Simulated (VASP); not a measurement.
# Ta3Ti (Pm-3m) in VASP: single point with PBE

Aim: the single point of Ta3Ti with PBE.

All numbers are computed with VASP 6.6.1; they aren't measurements. Logs are shortened: lines on timing, memory, paths and dates and some standing lists are left out, and cuts for length are marked.

## 1. The cell of the first run

Symmetry: Pm-3m, No. 221, cubic system. Conventional cell: a = 4.209 Å, b = 4.209 Å, c = 4.209 Å, α = 90.00°, β = 90.00°, γ = 90.00°. Within 2.8 Å of Ti (site symmetry m-3m) lie 6 Ta at 2.10 Å. Within 2.8 Å of Ta (site symmetry 4/mmm) lie 2 Ti at 2.10 Å.

The cell was generated, and may not be a known phase.

## 2. Single point, PBE

Input file INCAR:

```
SYSTEM = Ta3Ti
PREC = Accurate ; ENCUT = 500
EDIFF = 1E-6 ; ISMEAR = 0
SIGMA = 0.1 ; LREAL = .FALSE.
LASPH = .TRUE. ; NELM = 120
ALGO = Normal ; ISIF = 2
LWAVE = .FALSE. ; LCHARG = .FALSE.
GGA = PE ; NBANDS = 30
GGA_COMPAT = .FALSE.
```

Input file KPOINTS:

```
Automatic mesh
0
G
  4 4 4
  0 0 0
```

Input file POSCAR:

```
Ta3Ti
1.0
    4.2094542400      0.0000000000      0.0000000000
    0.0000000000      4.2094542400      0.0000000000
    0.0000000000      0.0000000000      4.2094542400
Ti Ta
1 3
Direct
    0.5000000000      0.5000000000      0.5000000000
    0.0000000000      0.5000000000      0.5000000000
    0.5000000000      0.0000000000      0.5000000000
    0.5000000000      0.5000000000      0.0000000000
```

Potentials or basis: VASP PAW PBE potentials, release 64 (Ti_sv, Ta_pv).

Run with:

```console
$ cat potpaw_PBE.64/Ti_sv/POTCAR potpaw_PBE.64/Ta_pv/POTCAR > POTCAR
$ mpirun -np 1 vasp_std > vasp.out
```

OUTCAR:

```text
SYSTEM = Ta3Ti
   PREC = Accurate
   ENCUT = 500
   EDIFF = 1E-6
   ISMEAR = 0
   LREAL = .FALSE.
   LASPH = .TRUE.
   NELM = 120
   ISIF = 2
   GGA = PE

 ion  position               nearest neighbor table
   1  0.500  0.500  0.500-   2 2.10   3 2.10   4 2.10   4 2.10   3 2.10   2 2.10
   2  0.000  0.500  0.500-   1 2.10   1 2.10   4 2.98   4 2.98   3 2.98   3 2.98   3 2.98   4 2.98
                             4 2.98   3 2.98
   3  0.500  0.000  0.500-   1 2.10   1 2.10   4 2.98   4 2.98   2 2.98   2 2.98   4 2.98   4 2.98
                             2 2.98   2 2.98
   4  0.500  0.500  0.000-   1 2.10   1 2.10   3 2.98   2 2.98   2 2.98   3 2.98   3 2.98   3 2.98
                             2 2.98   2 2.98

  LATTYP: Found a simple cubic cell.
 ALAT       =     4.2094542400

  Lattice vectors:

 A1 = (   4.2094542400,   0.0000000000,   0.0000000000)
 A2 = (   0.0000000000,   4.2094542400,   0.0000000000)
 A3 = (   0.0000000000,   0.0000000000,   4.2094542400)

Analysis of symmetry for initial positions (statically):
=====================================================================
 Subroutine PRICEL returns:
 Original cell was already a primitive cell.

 Routine SETGRP: Setting up the symmetry group for a
 simple cubic supercell.

 Subroutine GETGRP returns: Found 48 space group operations
 (whereof 48 operations were pure point group operations)
 out of a pool of 48 trial point group operations.

The static configuration has the point symmetry O_h .

Analysis of symmetry for dynamics (positions and initial velocities):
=====================================================================
 Subroutine PRICEL returns:
 Original cell was already a primitive cell.

 Routine SETGRP: Setting up the symmetry group for a
 simple cubic supercell.

 Subroutine GETGRP returns: Found 48 space group operations
 (whereof 48 operations were pure point group operations)
 out of a pool of 48 trial point group operations.

The dynamic configuration has the point symmetry O_h .

 Subroutine INISYM returns: Found 48 space group operations
 (whereof 48 operations are pure point group operations),
 and found     1 'primitive' translations

----------------------------------------------------------------------------------------

                                     Primitive cell

  volume of cell :      74.5894

  direct lattice vectors                    reciprocal lattice vectors
     4.209454240  0.000000000  0.000000000     0.237560487  0.000000000  0.000000000
     0.000000000  4.209454240  0.000000000     0.000000000  0.237560487  0.000000000
     0.000000000  0.000000000  4.209454240     0.000000000  0.000000000  0.237560487

  length of vectors
     4.209454240  4.209454240  4.209454240     0.237560487  0.237560487  0.237560487

  position of ions in fractional coordinates (direct lattice)
     0.500000000  0.500000000  0.500000000
     0.000000000  0.500000000  0.500000000
     0.500000000  0.000000000  0.500000000
     0.500000000  0.500000000  0.000000000

  ion indices of the primitive-cell ions
   primitive index   ion index
                 1           1
                 2           2
                 3           3
                 4           4

----------------------------------------------------------------------------------------

 KPOINTS: Automatic mesh

Automatic generation of k-mesh.
 Grid dimensions read from file:
 generate k-points for:    4    4    4

 Generating k-lattice:

  Cartesian coordinates                     Fractional coordinates (reciprocal lattice)
     0.059390122  0.000000000  0.000000000     0.250000000  0.000000000  0.000000000
     0.000000000  0.059390122  0.000000000     0.000000000  0.250000000  0.000000000
     0.000000000  0.000000000  0.059390122     0.000000000  0.000000000  0.250000000

  Length of vectors
     0.059390122  0.059390122  0.059390122

  Shift w.r.t. Gamma in fractional coordinates (k-lattice)
     0.000000000  0.000000000  0.000000000

 Subroutine IBZKPT returns following result:
 ===========================================

 Found     10 irreducible k-points:

 Following reciprocal coordinates:
            Coordinates               Weight
  0.000000  0.000000  0.000000      1.000000
  0.250000  0.000000  0.000000      6.000000
  0.500000  0.000000  0.000000      3.000000
  0.250000  0.250000  0.000000     12.000000
  0.500000  0.250000  0.000000     12.000000
  0.500000  0.500000  0.000000      3.000000
  0.250000  0.250000  0.250000      8.000000
  0.500000  0.250000  0.250000     12.000000
  0.500000  0.500000  0.250000      6.000000
  0.500000  0.500000  0.500000      1.000000
   k-points           NKPTS =     10   k-points in BZ     NKDIM =     10   number of bands    NBANDS=     30
   number of dos      NEDOS =    301   number of ions     NIONS =      4
   total plane-waves  NPLWV =  32768
   dimension x,y,z NGX =    32 NGY =   32 NGZ =   32
   dimension x,y,z NGXF=    64 NGYF=   64 NGZF=   64
   ions per type =               1   3
   NGX,Y,Z   is equivalent  to a cutoff of  12.64, 12.64, 12.64 a.u.
   NGXF,Y,Z  is equivalent  to a cutoff of  25.28, 25.28, 25.28 a.u.
 SYSTEM =  Ta3Ti
   PREC   = accura    normal or accurate (medium, high low for compatibility)
   ISTART =      0    job   : 0-new  1-cont  2-samecut
   ICHARG =      2    charge: 1-file 2-atom 10-const
   ISPIN  =      1    spin polarized calculation?
   LNONCOLLINEAR =      F non collinear calculations
   LSORBIT =      F    spin-orbit coupling
   LASPH  =      T    aspherical Exc in radial PAW
   ENCUT  =  500.0 eV  36.75 Ry    6.06 a.u.   7.67  7.67  7.67*2*pi/ulx,y,z
   NELM   =    120;   NELMIN=  2; NELMDL= -5     # of ELM steps
   EDIFF  = 0.1E-05   stopping-criterion for ELM
   LREAL  =      F    real-space projection
   EDIFFG = 0.1E-04   stopping-criterion for IOM
   NSW    =      0    number of steps for IOM
   IBRION =     -1    ionic relax: 0-MD 1-quasi-New 2-CG
   NFREE  =      0    steps in history (QN), initial steepest desc. (CG)
   ISIF   =      2    stress and relaxation
   ISYM   =      2    0-nonsym 1-usesym 2-fastsym
   POTIM  = 0.5000    time-step for ionic-motion
   TEBEG  =    0.0;   TEEND  =   0.0 temperature during run
   PSTRESS=    0.0 pullay stress
   NELECT =      45.0000    total number of electrons
   NUPDOWN=      -1.0000    fix difference up-down
   EMIN   =  10.00;   EMAX   =-10.00  energy-range for DOS
   EFERMI =   0.00;   METHOD = LEGACY
   ISMEAR =     0;   SIGMA  =   0.10  broadening in eV -4-tet -1-fermi 0-gaus
   EFERMI_NEDOS =   21; number of points for ismear=-14 and -15
   IALGO  =     38    algorithm
   IMIX   =      4    mixing-type and parameters
     AMIX     =   0.40;   BMIX     =  1.00
     AMIX_MAG =   1.60;   BMIX_MAG =  1.00
  volume/ion in A,a.u.               =      18.65       125.84
  Fermi-wavevector in a.u.,A,eV,Ry     =   1.383311  2.614079 26.035425  1.913550
  Thomas-Fermi vector in A             =   2.507921
   LORBIT       =      0    0 simple, 1 ext, 2 COOP (PROOUT), +10 PAW based schemes
   GGA     = PE    functional components
   LHFCALC =     F    Hartree Fock is set to
   AEXX    =    0.0000 exact exchange contribution
   IVDW    =     0    specifies the selected vdW correction
   LEPSILON=     F    determine dielectric tensor
   LRPA    =     F    only Hartree local field effects (RPA)
 non-spin polarized calculation
 Gauss-broadening in eV      SIGMA  =   0.10
  energy-cutoff  :      500.00
  volume of cell :       74.59
 maximum number of plane-waves:      1924
 NGX is ok and might be reduce to    32

 number of electron      44.9999987 magnetization

 Free energy of the ion-electron system (eV)
  ---------------------------------------------------
  ext. energy  EPLUGINS =         0.00000000
  ---------------------------------------------------
  free energy    TOTEN  =       -29.17121800 eV

  energy without entropy =      -29.13894093  energy(sigma->0) =      -29.15507946

 E-fermi :   5.2171     XC(G=0): -11.6077

 val. band max:        5.2065352118   @ k =   0.5000   0.2500   0.2500
 cond. band min:       5.3092056503   @ k =   0.5000   0.0000   0.0000
 fundamental gap:      0.1026704384
 Fermi energy:         5.2170817253

 k-point     1 :       0.0000    0.0000    0.0000
  band No.  band energies     occupation
      1     -49.3118      2.00000
      2     -30.8917      2.00000
      3     -30.8917      2.00000
      4     -30.8917      2.00000
      5     -28.6170      2.00000
      6     -28.6170      2.00000
[... 22 lines left out ...]
     29      11.1742      0.00000
     30      11.2413      0.00000

 k-point     2 :       0.2500    0.0000    0.0000
  band No.  band energies     occupation
      1     -49.3429      2.00000
      2     -30.8580      2.00000
      3     -30.8580      2.00000
      4     -30.2396      2.00000
      5     -28.6484      2.00000
      6     -28.6484      2.00000
[... 22 lines left out ...]
     29       9.7006      0.00000
     30      11.2447      0.00000

 k-point     3 :       0.5000    0.0000    0.0000
  band No.  band energies     occupation
      1     -49.3736      2.00000
      2     -30.8230      2.00000
      3     -30.8230      2.00000
      4     -29.0742      2.00000
      5     -28.9147      2.00000
      6     -28.6906      2.00000
[... 22 lines left out ...]
     29       8.6468      0.00000
     30      11.1031      0.00000

 k-point     4 :       0.2500    0.2500    0.0000
  band No.  band energies     occupation
      1     -49.3739      2.00000
      2     -30.8240      2.00000
      3     -30.2254      2.00000
      4     -30.1822      2.00000
      5     -28.8165      2.00000
      6     -28.6535      2.00000
[... 154 lines left out ...]
     29       8.6638      0.00000
     30       9.6375      0.00000

 k-point     9 :       0.5000    0.5000    0.2500
  band No.  band energies     occupation
      1     -49.4661      2.00000
      2     -30.0924      2.00000
      3     -29.1327      2.00000
      4     -29.0173      2.00000
      5     -29.0072      2.00000
      6     -28.9411      2.00000
[... 22 lines left out ...]
     29       8.7818      0.00000
     30       8.9800      0.00000

 k-point    10 :       0.5000    0.5000    0.5000
  band No.  band energies     occupation
      1     -49.4968      2.00000
      2     -29.1970      2.00000
      3     -29.0165      2.00000
      4     -29.0165      2.00000
      5     -29.0165      2.00000
      6     -29.0066      2.00000
[... 22 lines left out ...]
     29       9.1576      0.00000
     30       9.2187      0.00000

------------------------ aborting loop because EDIFF is reached ----------------------------------------

  FORCE on cell =-STRESS in cart. coord.  units (eV):
  Direction    XX          YY          ZZ          XY          YZ          ZX
  --------------------------------------------------------------------------------------
  -------------------------------------------------------------------------------------
  Total       28.3827808     28.3827808     28.3827808      0.0000000     -0.0000000      0.0000000
  in kB      609.6606255    609.6606255    609.6606255      0.0000000     -0.0000000      0.0000000
  external PRESSURE =     609.6606255 kB  Pullay stress =       0.0000000 kB

 VOLUME and BASIS-vectors are now :
 -----------------------------------------------------------------------------
  energy-cutoff  :      500.00
  volume of cell :       74.59
      direct lattice vectors                 reciprocal lattice vectors
     4.209454240  0.000000000  0.000000000     0.237560487  0.000000000  0.000000000
     0.000000000  4.209454240  0.000000000     0.000000000  0.237560487  0.000000000
     0.000000000  0.000000000  4.209454240     0.000000000  0.000000000  0.237560487

 POSITION                                       TOTAL-FORCE (eV/Angst)
 -----------------------------------------------------------------------------------
      2.10473      2.10473      2.10473         0.000000      0.000000      0.000000
      0.00000      2.10473      2.10473         0.000000      0.000000      0.000000
      2.10473      0.00000      2.10473         0.000000      0.000000      0.000000
      2.10473      2.10473      0.00000         0.000000      0.000000      0.000000
 -----------------------------------------------------------------------------------
    total drift:                                0.000000     -0.000000     -0.000000

  FREE ENERGIE OF THE ION-ELECTRON SYSTEM (eV)
  ---------------------------------------------------
  free  energy   TOTEN  =       -29.1712179967 eV

  energy  without entropy=      -29.1389409264  energy(sigma->0) =      -29.15507946
```

Run time: 19 s. Hardware: 1 thread of Intel Xeon 8481C, shared host; peak memory 0.18 GiB.

Results:

* Free energy: -29.1712 eV
* Pressure: 61.0 GPa
* Band gap on the k mesh: zero (an odd number of electrons rules out a gap without spin polarisation)

Caveat: the k points lie up to 0.37 Å⁻¹ apart, too coarse for converged energies and pressures of a metal; spin-orbit coupling is left out, which moves the levels of the heavy elements.

The gap in the log of VASP goes by the Fermi energy; the results here count the filled bands.